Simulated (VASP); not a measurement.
# RbDyH4 (F-43m) in VASP: single point with PBE

Aim: the single point of RbDyH4 with PBE.

Everything below comes from runs of VASP 6.6.1. Logs are shortened: lines on timing, memory, paths and dates and some standing lists are left out, and cuts for length are marked.

## Step 1: The cell of the first run

The structure is cubic, space group F-43m (No. 216). Conventional cell: a = 6.627 Å, b = 6.627 Å, c = 6.627 Å, α = 90.00°, β = 90.00°, γ = 90.00°. Within 3.6 Å of Rb (site symmetry -43m) lie 12 H at 2.76 Å and 4 Dy at 2.87 Å. Dy (site symmetry -43m) has 12 H at 2.74 Å and 4 Rb at 2.87 Å within 3.6 Å. Within 2.9 Å of H (site symmetry 3m) lie 6 H at 2.22 to 2.47 Å and 3 Dy at 2.74 Å and 3 Rb at 2.76 Å.

The cell was generated, and may not be a known phase.

## Step 2: Single point, PBE

File INCAR:

```
SYSTEM = RbDyH4
  ALGO = All
  EDIFF = 1E-6
  ENCUT = 690
  GGA = PE
  GGA_COMPAT = .FALSE.
  ISEARCH = 1
  ISIF = 2
  ISMEAR = 0
  KPAR = 4
  LASPH = .TRUE.
  LCHARG = .FALSE.
  LMAXMIX = 6
  LREAL = .FALSE.
  LWAVE = .FALSE.
  NBANDS = 26
  NELM = 300
  PREC = Accurate
  SIGMA = 0.1
```

File KPOINTS:

```
k-points
0
G
  4 4 4
  0 0 0
```

File POSCAR:

```
RbDyH4
1.0
    0.0000000000      3.3135724989      3.3135724989
    3.3135724989      0.0000000000      3.3135724989
    3.3135724989      3.3135724989      0.0000000000
Rb Dy H
1 1 4
Direct
    0.2500000000      0.2500000000      0.2500000000
    0.0000000000      0.0000000000      0.0000000000
    0.6315311022      0.1054066935      0.6315311022
    0.6315311022      0.6315311022      0.1054066935
    0.6315311022      0.6315311022      0.6315311022
    0.1054066935      0.6315311022      0.6315311022
```

Potentials or basis: VASP PAW PBE potentials, release 64 (Rb_sv, Dy, H).

Command:

```bash
$ cat potpaw_PBE.64/Rb_sv/POTCAR potpaw_PBE.64/Dy/POTCAR potpaw_PBE.64/H/POTCAR > POTCAR
$ mpirun -np 4 vasp_std > vasp.out
```

OUTCAR:

```text
SYSTEM = RbDyH4
   EDIFF = 1E-6
   ENCUT = 690
   GGA = PE
   ISIF = 2
   ISMEAR = 0
   LASPH = .TRUE.
   LREAL = .FALSE.
   NELM = 300
   PREC = Accurate

 ion  position               nearest neighbor table
   1  0.250  0.250  0.250-   3 2.76   6 2.76   4 2.76   6 2.76   3 2.76   4 2.76   5 2.76   5 2.76
                             5 2.76   3 2.76   4 2.76   6 2.76   2 2.87   2 2.87   2 2.87   2 2.87
   2  0.000  0.000  0.000-   1 2.87   1 2.87   1 2.87   1 2.87
   3  0.632  0.105  0.632-   1 2.76   1 2.76   1 2.76
   4  0.632  0.632  0.105-   1 2.76   1 2.76   1 2.76
   5  0.632  0.632  0.632-   1 2.76   1 2.76   1 2.76
   6  0.105  0.632  0.632-   1 2.76   1 2.76   1 2.76

  LATTYP: Found a face centered cubic cell.
 ALAT       =     6.6271449978

  Lattice vectors:

 A1 = (   0.0000000000,   3.3135724989,   3.3135724989)
 A2 = (   3.3135724989,   0.0000000000,   3.3135724989)
 A3 = (   3.3135724989,   3.3135724989,   0.0000000000)

Analysis of symmetry for initial positions (statically):
=====================================================================
 Subroutine PRICEL returns:
 Original cell was already a primitive cell.

 Routine SETGRP: Setting up the symmetry group for a
 face centered cubic supercell.

 Subroutine GETGRP returns: Found 24 space group operations
 (whereof 24 operations were pure point group operations)
 out of a pool of 48 trial point group operations.

The static configuration has the point symmetry T_d .

Analysis of symmetry for dynamics (positions and initial velocities):
=====================================================================
 Subroutine PRICEL returns:
 Original cell was already a primitive cell.

 Routine SETGRP: Setting up the symmetry group for a
 face centered cubic supercell.

 Subroutine GETGRP returns: Found 24 space group operations
 (whereof 24 operations were pure point group operations)
 out of a pool of 48 trial point group operations.

The dynamic configuration has the point symmetry T_d .

 Subroutine INISYM returns: Found 24 space group operations
 (whereof 24 operations are pure point group operations),
 and found     1 'primitive' translations

----------------------------------------------------------------------------------------

                                     Primitive cell

  volume of cell :      72.7645

  direct lattice vectors                    reciprocal lattice vectors
     0.000000000  3.313572499  3.313572499    -0.150894541  0.150894541  0.150894541
     3.313572499  0.000000000  3.313572499     0.150894541 -0.150894541  0.150894541
     3.313572499  3.313572499  0.000000000     0.150894541  0.150894541 -0.150894541

  length of vectors
     4.686099168  4.686099168  4.686099168     0.261357011  0.261357011  0.261357011

  position of ions in fractional coordinates (direct lattice)
     0.250000000  0.250000000  0.250000000
     0.000000000  0.000000000  0.000000000
     0.631531102  0.105406694  0.631531102
     0.631531102  0.631531102  0.105406694
     0.631531102  0.631531102  0.631531102
     0.105406694  0.631531102  0.631531102

  ion indices of the primitive-cell ions
   primitive index   ion index
                 1           1
                 2           2
                 3           3
                 4           4
                 5           5
                 6           6

----------------------------------------------------------------------------------------

 KPOINTS: k-points

Automatic generation of k-mesh.
 Grid dimensions read from file:
 generate k-points for:    4    4    4

 Generating k-lattice:

  Cartesian coordinates                     Fractional coordinates (reciprocal lattice)
    -0.037723635  0.037723635  0.037723635     0.250000000  0.000000000  0.000000000
     0.037723635 -0.037723635  0.037723635     0.000000000  0.250000000  0.000000000
     0.037723635  0.037723635 -0.037723635     0.000000000  0.000000000  0.250000000

  Length of vectors
     0.065339253  0.065339253  0.065339253

  Shift w.r.t. Gamma in fractional coordinates (k-lattice)
     0.000000000  0.000000000  0.000000000

 Subroutine IBZKPT returns following result:
 ===========================================

 Found      8 irreducible k-points:

 Following reciprocal coordinates:
            Coordinates               Weight
  0.000000  0.000000  0.000000      1.000000
  0.250000  0.000000  0.000000      8.000000
  0.500000  0.000000  0.000000      4.000000
  0.250000  0.250000  0.000000      6.000000
  0.500000  0.250000  0.000000     24.000000
 -0.250000  0.250000  0.000000     12.000000
  0.500000  0.500000  0.000000      3.000000
 -0.250000  0.500000  0.250000      6.000000
   k-points           NKPTS =      8   k-points in BZ     NKDIM =      8   number of bands    NBANDS=     26
   number of dos      NEDOS =    301   number of ions     NIONS =      6
   total plane-waves  NPLWV =  64000
   dimension x,y,z NGX =    40 NGY =   40 NGZ =   40
   dimension x,y,z NGXF=    80 NGYF=   80 NGZF=   80
   ions per type =               1   1   4
   NGX,Y,Z   is equivalent  to a cutoff of  14.19, 14.19, 14.19 a.u.
   NGXF,Y,Z  is equivalent  to a cutoff of  28.38, 28.38, 28.38 a.u.
 SYSTEM =  RbDyH4
   PREC   = accura    normal or accurate (medium, high low for compatibility)
   ISTART =      0    job   : 0-new  1-cont  2-samecut
   ICHARG =      2    charge: 1-file 2-atom 10-const
   ISPIN  =      1    spin polarized calculation?
   LNONCOLLINEAR =      F non collinear calculations
   LSORBIT =      F    spin-orbit coupling
   LASPH  =      T    aspherical Exc in radial PAW
   ENCUT  =  690.0 eV  50.71 Ry    7.12 a.u.  10.04 10.04 10.04*2*pi/ulx,y,z
   NELM   =    300;   NELMIN=  2; NELMDL= -5     # of ELM steps
   EDIFF  = 0.1E-05   stopping-criterion for ELM
   LREAL  =      F    real-space projection
   EDIFFG = 0.1E-04   stopping-criterion for IOM
   NSW    =      0    number of steps for IOM
   IBRION =     -1    ionic relax: 0-MD 1-quasi-New 2-CG
   NFREE  =      0    steps in history (QN), initial steepest desc. (CG)
   ISIF   =      2    stress and relaxation
   ISYM   =      2    0-nonsym 1-usesym 2-fastsym
   POTIM  = 0.5000    time-step for ionic-motion
   TEBEG  =    0.0;   TEEND  =   0.0 temperature during run
   PSTRESS=    0.0 pullay stress
   NELECT =      33.0000    total number of electrons
   NUPDOWN=      -1.0000    fix difference up-down
   EMIN   =  10.00;   EMAX   =-10.00  energy-range for DOS
   EFERMI =   0.00;   METHOD = LEGACY
   ISMEAR =     0;   SIGMA  =   0.10  broadening in eV -4-tet -1-fermi 0-gaus
   EFERMI_NEDOS =   21; number of points for ismear=-14 and -15
   IALGO  =     58    algorithm
   IMIX   =      4    mixing-type and parameters
     AMIX     =   0.40;   BMIX     =  1.00
     AMIX_MAG =   1.60;   BMIX_MAG =  1.00
  volume/ion in A,a.u.               =      12.13        81.84
  Fermi-wavevector in a.u.,A,eV,Ry     =   1.257785  2.376869 21.524724  1.582023
  Thomas-Fermi vector in A             =   2.391427
   LORBIT       =      0    0 simple, 1 ext, 2 COOP (PROOUT), +10 PAW based schemes
   GGA     = PE    functional components
   LHFCALC =     F    Hartree Fock is set to
   AEXX    =    0.0000 exact exchange contribution
   IVDW    =     0    specifies the selected vdW correction
   LEPSILON=     F    determine dielectric tensor
   LRPA    =     F    only Hartree local field effects (RPA)
 non-spin polarized calculation
 Gauss-broadening in eV      SIGMA  =   0.10
  energy-cutoff  :      690.00
  volume of cell :       72.76
 maximum number of plane-waves:      3028
   NGX = 21   NGY = 21   NGZ = 21

 number of electron      33.0000004 magnetization

 Free energy of the ion-electron system (eV)
  ---------------------------------------------------
  ext. energy  EPLUGINS =         0.00000000
  ---------------------------------------------------
  free energy    TOTEN  =       -14.99353472 eV

  energy without entropy =      -14.77616507  energy(sigma->0) =      -14.88484989

 E-fermi :   1.6187     XC(G=0):  -9.8786

 val. band max:        1.6063437557   @ k =  -0.2500   0.2500   0.0000
 cond. band min:       1.6288199453   @ k =   0.5000   0.0000   0.0000
 fundamental gap:      0.0224761896
 Fermi energy:         1.6186584299

 k-point     1 :       0.0000    0.0000    0.0000
  band No.  band energies     occupation
      1     -43.6766      2.00000
      2     -25.9371      2.00000
      3     -20.0294      2.00000
      4     -20.0294      2.00000
      5     -20.0294      2.00000
      6     -10.1991      2.00000
[... 18 lines left out ...]
     25       8.0453      0.00000
     26       8.5167      0.00000

 k-point     2 :       0.2500    0.0000    0.0000
  band No.  band energies     occupation
      1     -43.6753      2.00000
      2     -25.9606      2.00000
      3     -20.0393      2.00000
      4     -20.0393      2.00000
      5     -20.0049      2.00000
      6     -10.3077      2.00000
[... 18 lines left out ...]
     25       8.2924      0.00000
     26       8.3479      0.00000

 k-point     3 :       0.5000    0.0000    0.0000
  band No.  band energies     occupation
      1     -43.6739      2.00000
      2     -25.9837      2.00000
      3     -20.0491      2.00000
      4     -20.0491      2.00000
      5     -19.9830      2.00000
      6     -10.3703      2.00000
[... 18 lines left out ...]
     25       7.1798      0.00000
     26       8.7109      0.00000

 k-point     4 :       0.2500    0.2500    0.0000
  band No.  band energies     occupation
      1     -43.6748      2.00000
      2     -25.9683      2.00000
      3     -20.0537      2.00000
      4     -20.0537      2.00000
      5     -19.9740      2.00000
      6     -10.3683      2.00000
[... 18 lines left out ...]
     25       7.3748      0.00000
     26      10.0779      0.00000

 k-point     5 :       0.5000    0.2500    0.0000
  band No.  band energies     occupation
      1     -43.6735      2.00000
      2     -25.9911      2.00000
      3     -20.0863      2.00000
      4     -20.0636      2.00000
      5     -19.9291      2.00000
      6     -10.3806      2.00000
[... 18 lines left out ...]
     25       7.8818      0.00000
     26       8.8800      0.00000

 k-point     6 :      -0.2500    0.2500    0.0000
  band No.  band energies     occupation
      1     -43.6739      2.00000
      2     -25.9835      2.00000
      3     -20.0857      2.00000
      4     -20.0492      2.00000
      5     -19.9453      2.00000
      6     -10.3300      2.00000
[... 18 lines left out ...]
     25       7.2224      0.00000
     26       7.9982      0.00000

 k-point     7 :       0.5000    0.5000    0.0000
  band No.  band energies     occupation
      1     -43.6731      2.00000
      2     -25.9988      2.00000
      3     -20.0780      2.00000
      4     -20.0780      2.00000
      5     -19.9208      2.00000
      6     -10.4781      2.00000
[... 18 lines left out ...]
     25       7.9618      0.00000
     26       8.2501      0.00000

 k-point     8 :      -0.2500    0.5000    0.2500
  band No.  band energies     occupation
      1     -43.6731      2.00000
      2     -25.9986      2.00000
      3     -20.0969      2.00000
      4     -20.0789      2.00000
      5     -19.9023      2.00000
      6     -10.3457      2.00000
[... 18 lines left out ...]
     25       7.5906      0.00000
     26       9.3562      0.00000

------------------------ aborting loop because EDIFF is reached ----------------------------------------

  FORCE on cell =-STRESS in cart. coord.  units (eV):
  Direction    XX          YY          ZZ          XY          YZ          ZX
  --------------------------------------------------------------------------------------
  -------------------------------------------------------------------------------------
  Total        0.2390281      0.2390281      0.2390281     -0.0000000     -0.0000000      0.0000000
  in kB        5.2630826      5.2630826      5.2630826     -0.0000000     -0.0000000      0.0000000
  external PRESSURE =       5.2630826 kB  Pullay stress =       0.0000000 kB

 VOLUME and BASIS-vectors are now :
 -----------------------------------------------------------------------------
  energy-cutoff  :      690.00
  volume of cell :       72.76
      direct lattice vectors                 reciprocal lattice vectors
     0.000000000  3.313572499  3.313572499    -0.150894541  0.150894541  0.150894541
     3.313572499  0.000000000  3.313572499     0.150894541 -0.150894541  0.150894541
     3.313572499  3.313572499  0.000000000     0.150894541  0.150894541 -0.150894541

 POSITION                                       TOTAL-FORCE (eV/Angst)
 -----------------------------------------------------------------------------------
      1.65679      1.65679      1.65679        -0.000000     -0.000000     -0.000000
      0.00000      0.00000      0.00000        -0.000000     -0.000000     -0.000000
      2.44190      4.18525      2.44190         0.019457     -0.019457      0.019457
      2.44190      2.44190      4.18525         0.019457      0.019457     -0.019457
      4.18525      4.18525      4.18525        -0.019457     -0.019457     -0.019457
      4.18525      2.44190      2.44190        -0.019457      0.019457      0.019457
 -----------------------------------------------------------------------------------
    total drift:                               -0.000000     -0.000000     -0.000000

  FREE ENERGIE OF THE ION-ELECTRON SYSTEM (eV)
  ---------------------------------------------------
  free  energy   TOTEN  =       -14.9935347219 eV

  energy  without entropy=      -14.7761756575  energy(sigma->0) =      -14.88485519
```

It took 66 s on 4 MPI ranks of Intel Xeon 6975P-C (Granite Rapids), shared host; peak memory 0.26 GiB.

What came out:

```
Free energy            : -14.9935 eV
Pressure               : 0.5 GPa
Largest force          : 0.034 eV/Å
Band gap on the k mesh : zero (an odd number of electrons rules out a gap without spin polarisation)
```

Forces in eV/Å, atoms in the order of the input:
```
Rb   0.000  0.000  0.000
Dy   0.000  0.000  0.000
H    0.019 -0.019  0.019
H    0.019  0.019 -0.019
H   -0.019 -0.019 -0.019
H   -0.019  0.019  0.019
```

Levels at points of the mesh, in eV from the Fermi level:
```tsv
k point	band 15	band 16	band 17	band 18	band 19	band 20
(0.00, 0.00, 0.00)	-0.07	-0.07	0.30	0.30	0.30	1.72
(0.50, 0.00, 0.00)	-0.07	-0.07	-0.02	0.01	0.01	3.02
(0.50, 0.50, 0.00)	-0.07	-0.07	-0.03	0.39	0.39	2.41
```

Caveat: the k points lie up to 0.41 Å⁻¹ apart, too coarse for converged energies and pressures of a metal; spin-orbit coupling is left out, which moves the levels of the heavy elements; an odd number of electrons without spin polarisation forces a metal; a magnetic or distorted state may lie lower; semilocal functionals describe open f shells poorly, which spoils levels, moments and volumes.

The gap in the log of VASP goes by the Fermi energy; the results here count the filled bands.